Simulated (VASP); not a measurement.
# TePb (v.v22) in VASP: single point with PBE

Aim: the single point of TePb (v.v22) with PBE.

Program: VASP 6.6.1. These are calculated values, not measurements. Logs are shortened: lines on timing, memory, paths and dates and some standing lists are left out, and cuts for length are marked.

## Step 1: The cell of the first run

The cell holds a slab with vacuum, 8 atoms: a = 4.646 Å, b = 4.646 Å, c = 31.983 Å, α = 90.00°, β = 90.00°, γ = 90.00°.

## Step 2: Single point, PBE

INCAR

```
ALGO     = Normal         # electronic algorithm
DIPOL    = 0.5 0.5 0.500
EDIFF    = 1E-6           # SCF threshold, eV
ENCUT    = 400            # plane-wave cutoff, eV
GGA      = PE             # functional
GGA_COMPAT= False        
IDIPOL   = 3            
ISIF     = 2              # what is computed and relaxed
ISMEAR   = 0              # smearing method
LASPH    = True           # aspherical terms in the spheres
LCHARG   = False          # write CHGCAR
LDIPOL   = True         
LREAL    = False          # projectors in reciprocal space
LWAVE    = False          # write WAVECAR
NBANDS   = 50             # bands
NELM     = 120            # most SCF steps
NELMDL   = -8           
PREC     = Accurate       # precision mode
SIGMA    = 0.03           # smearing width, eV
```

KPOINTS

```
k-points
0
Gamma
  6 6 1
```

POSCAR

```
TePb
1.0
    4.6456710718      0.0000000000      0.0000000000
    0.0000000000      4.6456710718      0.0000000000
    0.0000000000      0.0000000000     31.9826568771
Pb Te
4 4
Direct
    0.0000000000      0.0000000000      0.3525529570
    0.5000000000      0.5000000000      0.4410640851
    0.0000000000      0.0000000000      0.5589374216
    0.5000000000      0.5000000000      0.6474476574
    0.5000000000      0.5000000000      0.3439364041
    0.0000000000      0.0000000000      0.4485263345
    0.5000000000      0.5000000000      0.5514732104
    0.0000000000      0.0000000000      0.6560635959
```

Potentials or basis: VASP PAW PBE potentials, release 64 (Pb_d, Te).

Launch:

```console
cat potpaw_PBE.64/Pb_d/POTCAR potpaw_PBE.64/Te/POTCAR > POTCAR
mpirun -np 1 vasp_std > vasp.out
```

OUTCAR:

```text
EDIFF = 1E-6
   ENCUT = 400
   GGA = PE
   ISIF = 2
   ISMEAR = 0
   LASPH = True
   LREAL = False
   NELM = 120
   NELMDL = -8
   PREC = Accurate

 ion  position               nearest neighbor table
   1  0.000  0.000  0.353-   6 3.07   5 3.30   5 3.30   5 3.30   5 3.30
   2  0.500  0.500  0.441-   5 3.11   6 3.29   6 3.29   6 3.29   6 3.29   7 3.53
   3  0.000  0.000  0.559-   8 3.11   7 3.29   7 3.29   7 3.29   7 3.29   6 3.53
   4  0.500  0.500  0.647-   7 3.07   8 3.30   8 3.30   8 3.30   8 3.30
   5  0.500  0.500  0.344-   2 3.11   1 3.30   1 3.30   1 3.30   1 3.30
   6  0.000  0.000  0.449-   1 3.07   2 3.29   2 3.29   2 3.29   2 3.29   3 3.53
   7  0.500  0.500  0.551-   4 3.07   3 3.29   3 3.29   3 3.29   3 3.29   2 3.53
   8  0.000  0.000  0.656-   3 3.11   4 3.30   4 3.30   4 3.30   4 3.30

  LATTYP: Found a simple tetragonal cell.
 ALAT       =     4.6456710718
 C/A-ratio  =     6.8843997741

  Lattice vectors:

 A1 = (   4.6456710718,   0.0000000000,   0.0000000000)
 A2 = (   0.0000000000,   4.6456710718,   0.0000000000)
 A3 = (   0.0000000000,   0.0000000000,  31.9826568771)

Analysis of symmetry for initial positions (statically):
=====================================================================
 Subroutine PRICEL returns:
 Original cell was already a primitive cell.

 Routine SETGRP: Setting up the symmetry group for a
 simple tetragonal supercell.

 Subroutine GETGRP returns: Found 16 space group operations
 (whereof  8 operations were pure point group operations)
 out of a pool of 16 trial point group operations.

The static configuration has the point symmetry C_4v.
 The point group associated with its full space group is D_4h.

Analysis of symmetry for dynamics (positions and initial velocities):
=====================================================================
 Subroutine PRICEL returns:
 Original cell was already a primitive cell.

 Routine SETGRP: Setting up the symmetry group for a
 simple tetragonal supercell.

 Subroutine GETGRP returns: Found 16 space group operations
 (whereof  8 operations were pure point group operations)
 out of a pool of 16 trial point group operations.

The dynamic configuration has the point symmetry C_4v.
 The point group associated with its full space group is D_4h.

 Subroutine INISYM returns: Found 16 space group operations
 (whereof  8 operations are pure point group operations),
 and found     1 'primitive' translations

----------------------------------------------------------------------------------------

                                     Primitive cell

  volume of cell :     690.2580

  direct lattice vectors                    reciprocal lattice vectors
     4.645671072  0.000000000  0.000000000     0.215254155  0.000000000  0.000000000
     0.000000000  4.645671072  0.000000000     0.000000000  0.215254155  0.000000000
     0.000000000  0.000000000 31.982656877     0.000000000  0.000000000  0.031266946

  length of vectors
     4.645671072  4.645671072 31.982656877     0.215254155  0.215254155  0.031266946

  position of ions in fractional coordinates (direct lattice)
     0.000000000  0.000000000  0.352552957
     0.500000000  0.500000000  0.441064085
     0.000000000  0.000000000  0.558937422
     0.500000000  0.500000000  0.647447657
     0.500000000  0.500000000  0.343936404
     0.000000000  0.000000000  0.448526335
     0.500000000  0.500000000  0.551473210
     0.000000000  0.000000000  0.656063596

  ion indices of the primitive-cell ions
   primitive index   ion index
                 1           1
                 2           2
                 3           3
                 4           4
                 5           5
                 6           6
                 7           7
                 8           8

----------------------------------------------------------------------------------------

 KPOINTS: k-points

Automatic generation of k-mesh.
 Grid dimensions read from file:
 generate k-points for:    6    6    1

 Generating k-lattice:

  Cartesian coordinates                     Fractional coordinates (reciprocal lattice)
     0.035875692  0.000000000  0.000000000     0.166666667  0.000000000  0.000000000
     0.000000000  0.035875692  0.000000000     0.000000000  0.166666667  0.000000000
     0.000000000  0.000000000  0.031266946     0.000000000  0.000000000  1.000000000

  Length of vectors
     0.035875692  0.035875692  0.031266946

  Shift w.r.t. Gamma in fractional coordinates (k-lattice)
     0.000000000  0.000000000  0.000000000

 Subroutine IBZKPT returns following result:
 ===========================================

 Found     10 irreducible k-points:

 Following reciprocal coordinates:
            Coordinates               Weight
  0.000000  0.000000  0.000000      1.000000
  0.166667  0.000000  0.000000      4.000000
  0.333333  0.000000  0.000000      4.000000
  0.500000  0.000000  0.000000      2.000000
  0.166667  0.166667  0.000000      4.000000
  0.333333  0.166667  0.000000      8.000000
  0.500000  0.166667  0.000000      4.000000
  0.333333  0.333333  0.000000      4.000000
  0.500000  0.333333  0.000000      4.000000
  0.500000  0.500000  0.000000      1.000000
   k-points           NKPTS =     10   k-points in BZ     NKDIM =     10   number of bands    NBANDS=     50
   number of dos      NEDOS =    301   number of ions     NIONS =      8
   total plane-waves  NPLWV = 189000
   dimension x,y,z NGX =    30 NGY =   30 NGZ =  210
   dimension x,y,z NGXF=    60 NGYF=   60 NGZF=  420
   ions per type =               4   4
   NGX,Y,Z   is equivalent  to a cutoff of  10.74, 10.74, 10.92 a.u.
   NGXF,Y,Z  is equivalent  to a cutoff of  21.47, 21.47, 21.83 a.u.
 SYSTEM =  unknown system
   PREC   = accura    normal or accurate (medium, high low for compatibility)
   ISTART =      0    job   : 0-new  1-cont  2-samecut
   ICHARG =      2    charge: 1-file 2-atom 10-const
   ISPIN  =      1    spin polarized calculation?
   LNONCOLLINEAR =      F non collinear calculations
   LSORBIT =      F    spin-orbit coupling
   LASPH  =      T    aspherical Exc in radial PAW
   ENCUT  =  400.0 eV  29.40 Ry    5.42 a.u.   7.58  7.58 52.16*2*pi/ulx,y,z
   NELM   =    120;   NELMIN=  2; NELMDL= -8     # of ELM steps
   EDIFF  = 0.1E-05   stopping-criterion for ELM
   LREAL  =      F    real-space projection
[... 7 lines left out ...]
   TEBEG  =    0.0;   TEEND  =   0.0 temperature during run
   PSTRESS=    0.0 pullay stress
   NELECT =      80.0000    total number of electrons
   NUPDOWN=      -1.0000    fix difference up-down
   EMIN   =  10.00;   EMAX   =-10.00  energy-range for DOS
   EFERMI =   0.00;   METHOD = LEGACY
   ISMEAR =     0;   SIGMA  =   0.03  broadening in eV -4-tet -1-fermi 0-gaus
   EFERMI_NEDOS =   21; number of points for ismear=-14 and -15
   IALGO  =     38    algorithm
   IMIX   =      4    mixing-type and parameters
     AMIX     =   0.40;   BMIX     =  1.00
     AMIX_MAG =   1.60;   BMIX_MAG =  1.00
  volume/ion in A,a.u.               =      86.28       582.26
  Fermi-wavevector in a.u.,A,eV,Ry     =   0.798180  1.508342  8.668160  0.637092
  Thomas-Fermi vector in A             =   1.905041
   LORBIT       =      0    0 simple, 1 ext, 2 COOP (PROOUT), +10 PAW based schemes
   GGA     = PE    functional components
   LHFCALC =     F    Hartree Fock is set to
   AEXX    =    0.0000 exact exchange contribution
   IVDW    =     0    specifies the selected vdW correction
   LEPSILON=     F    determine dielectric tensor
   LRPA    =     F    only Hartree local field effects (RPA)
 non-spin polarized calculation
 Gauss-broadening in eV      SIGMA  =   0.03
  energy-cutoff  :      400.00
  volume of cell :      690.26
 maximum number of plane-waves:     12585
   NGX = 15   NGY = 15   NGZ =105

 dipolmoment           0.000000      0.000000     -0.000000 electrons x Angstroem

 number of electron      79.9999983 magnetization

 dipolmoment           0.000000      0.000000      0.000146 electrons x Angstroem

 Free energy of the ion-electron system (eV)
  ---------------------------------------------------
  ext. energy  EPLUGINS =         0.00000000
  ---------------------------------------------------
  free energy    TOTEN  =       -29.71241082 eV

  energy without entropy =      -29.71241082  energy(sigma->0) =      -29.71241082

 E-fermi :  -0.7155     XC(G=0):  -4.0949

 val. band max:       -0.8515563963   @ k =   0.5000   0.0000   0.0000
 cond. band min:       0.4855470435   @ k =   0.5000   0.0000   0.0000
 fundamental gap:      1.3371034398
 Fermi energy:        -0.7155456905

 k-point     1 :       0.0000    0.0000    0.0000
  band No.  band energies     occupation
      1     -17.4053      2.00000
      2     -17.4033      2.00000
      3     -17.3488      2.00000
      4     -17.3488      2.00000
      5     -17.3481      2.00000
      6     -17.3481      2.00000
[... 42 lines left out ...]
     49       3.5708      0.00000
     50       3.5949      0.00000

 k-point     2 :       0.1667    0.0000    0.0000
  band No.  band energies     occupation
      1     -17.4010      2.00000
      2     -17.3994      2.00000
      3     -17.3497      2.00000
      4     -17.3494      2.00000
      5     -17.3490      2.00000
      6     -17.3488      2.00000
[... 42 lines left out ...]
     49       3.1550      0.00000
     50       3.1707      0.00000

 k-point     3 :       0.3333    0.0000    0.0000
  band No.  band energies     occupation
      1     -17.3926      2.00000
      2     -17.3916      2.00000
      3     -17.3515      2.00000
      4     -17.3515      2.00000
      5     -17.3509      2.00000
      6     -17.3508      2.00000
[... 42 lines left out ...]
     49       1.9218      0.00000
     50       2.1095      0.00000

 k-point     4 :       0.5000    0.0000    0.0000
  band No.  band energies     occupation
      1     -17.3885      2.00000
      2     -17.3878      2.00000
      3     -17.3528      2.00000
      4     -17.3523      2.00000
      5     -17.3522      2.00000
      6     -17.3516      2.00000
[... 42 lines left out ...]
     49       1.3000      0.00000
     50       1.3001      0.00000

 k-point     5 :       0.1667    0.1667    0.0000
  band No.  band energies     occupation
      1     -17.3978      2.00000
      2     -17.3963      2.00000
      3     -17.3507      2.00000
      4     -17.3503      2.00000
      5     -17.3500      2.00000
      6     -17.3496      2.00000
[... 42 lines left out ...]
     49       3.5160      0.00000
     50       3.6757      0.00000

 k-point     6 :       0.3333    0.1667    0.0000
  band No.  band energies     occupation
      1     -17.3917      2.00000
      2     -17.3907      2.00000
      3     -17.3540      2.00000
      4     -17.3533      2.00000
      5     -17.3519      2.00000
      6     -17.3512      2.00000
[... 42 lines left out ...]
     49       3.0504      0.00000
     50       3.3724      0.00000

 k-point     7 :       0.5000    0.1667    0.0000
  band No.  band energies     occupation
      1     -17.3889      2.00000
      2     -17.3882      2.00000
      3     -17.3564      2.00000
      4     -17.3558      2.00000
      5     -17.3537      2.00000
      6     -17.3532      2.00000
[... 42 lines left out ...]
     49       2.6074      0.00000
     50       2.6077      0.00000

 k-point     8 :       0.3333    0.3333    0.0000
  band No.  band energies     occupation
      1     -17.3913      2.00000
      2     -17.3903      2.00000
      3     -17.3641      2.00000
      4     -17.3632      2.00000
      5     -17.3538      2.00000
      6     -17.3530      2.00000
[... 42 lines left out ...]
     49       3.5862      0.00000
     50       3.6969      0.00000

 k-point     9 :       0.5000    0.3333    0.0000
  band No.  band energies     occupation
      1     -17.3916      2.00000
      2     -17.3910      2.00000
      3     -17.3694      2.00000
      4     -17.3687      2.00000
      5     -17.3544      2.00000
      6     -17.3538      2.00000
[... 42 lines left out ...]
     49       3.8249      0.00000
     50       3.8300      0.00000

 k-point    10 :       0.5000    0.5000    0.0000
  band No.  band energies     occupation
      1     -17.3939      2.00000
      2     -17.3933      2.00000
      3     -17.3755      2.00000
      4     -17.3749      2.00000
      5     -17.3542      2.00000
      6     -17.3542      2.00000
[... 42 lines left out ...]
     49       4.7291      0.00000
     50       4.7321      0.00000

------------------------ aborting loop because EDIFF is reached ----------------------------------------

 vacuum level on the upper side and lower side of the slab       (xc-potential included)        -0.071        -0.072

  FORCE on cell =-STRESS in cart. coord.  units (eV):
  Direction    XX          YY          ZZ          XY          YZ          ZX
  --------------------------------------------------------------------------------------
  -------------------------------------------------------------------------------------
  Total       -0.3444858     -0.3444858     -0.0681433      0.0000000     -0.0000000      0.0000000
  in kB       -0.7995958     -0.7995958     -0.1581694      0.0000000     -0.0000000      0.0000000
  external PRESSURE =      -0.5857870 kB  Pullay stress =       0.0000000 kB

 VOLUME and BASIS-vectors are now :
 -----------------------------------------------------------------------------
  energy-cutoff  :      400.00
  volume of cell :      690.26
      direct lattice vectors                 reciprocal lattice vectors
     4.645671072  0.000000000  0.000000000     0.215254155  0.000000000  0.000000000
     0.000000000  4.645671072  0.000000000     0.000000000  0.215254155  0.000000000
     0.000000000  0.000000000 31.982656877     0.000000000  0.000000000  0.031266946

 POSITION                                       TOTAL-FORCE (eV/Angst)
 -----------------------------------------------------------------------------------
      0.00000      0.00000     11.27558        -0.000000      0.000000     -0.003745
      2.32284      2.32284     14.10640        -0.000000      0.000000      0.004477
      0.00000      0.00000     17.87630        -0.000000      0.000000     -0.004477
      2.32284      2.32284     20.70710        -0.000000     -0.000000      0.003745
      2.32284      2.32284     11.00000        -0.000000      0.000000     -0.002438
      0.00000      0.00000     14.34506        -0.000000     -0.000000      0.003723
      2.32284      2.32284     17.63758         0.000000      0.000000     -0.003723
      0.00000      0.00000     20.98266        -0.000000     -0.000000      0.002438
 -----------------------------------------------------------------------------------
    total drift:                                0.000000      0.000000     -0.002635

  FREE ENERGIE OF THE ION-ELECTRON SYSTEM (eV)
  ---------------------------------------------------
  free  energy   TOTEN  =       -29.7124108153 eV

  energy  without entropy=      -29.7124108153  energy(sigma->0) =      -29.71241082

 vacuum level on the upper side and lower side of the slab         3.878         3.877
```

It took 14 min on 1 thread of Intel Xeon 8259CL, shared host; peak memory 0.56 GiB.

Results:

| Quantity | Value |
| --- | --- |
| Free energy | -29.7124 eV |
| Largest force | 0.004 eV/Å |
| Band gap on the k mesh | 1.34 eV, direct |

Forces on the atoms (eV/Å):
```
Pb   0.000  0.000 -0.004
Pb   0.000  0.000  0.004
Pb   0.000  0.000 -0.004
Pb   0.000  0.000  0.004
Te   0.000  0.000 -0.002
Te   0.000  0.000  0.004
Te   0.000  0.000 -0.004
Te   0.000  0.000  0.002
```

Caveat: spin-orbit coupling is left out, which moves the levels of the heavy elements.
